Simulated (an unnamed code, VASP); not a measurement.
W in VASP and in the unnamed code

```
W
1.0
    -1.56769    1.56769    1.56769
     1.56769   -1.56769    1.56769
     1.56769    1.56769   -1.56769
W
1
Direct
  0.00000 0.00000 0.00000
```

Alike in both runs: task single point; functional LDA; k mesh 14 × 14 × 14; occupations fermi-dirac, width 0.1 eV; no spin polarisation.

|  | VASP | unnamed code |
| --- | --- | --- |
| version | VASP 6.6.1 | unnamed code |
| potentials or method | VASP PAW LDA potentials, release 64 (W_sv), cutoff 520 eV | plane waves (420 eV) with PAW, scalar-relativistic |
| valence electrons in the cell | 14 | 14 |

The unnamed code gave:

* pressure (GPa): 0.0

Question: What did VASP give for the same quantities?

Answer: Pressure (GPa): 2.0.

LDA's correlation is that of Perdew and Zunger in VASP and of Perdew and Wang (1992) in the unnamed code.

Spin-orbit coupling is off throughout.

How long it took:

- unnamed code: 0.56 s of wall time on 2 threads of an Arm Neoverse V2, started by `dft run input.yaml --threads 2 --pin off --max-ram 5120MiB --backend cpu --events-out ev --progress --plain --runs-dir out`.

Each time is that of a single run on a host shared with other jobs, which can slow it. A time includes anything else that the run computed. The unnamed code was a development build. These times show the scale of the cost.
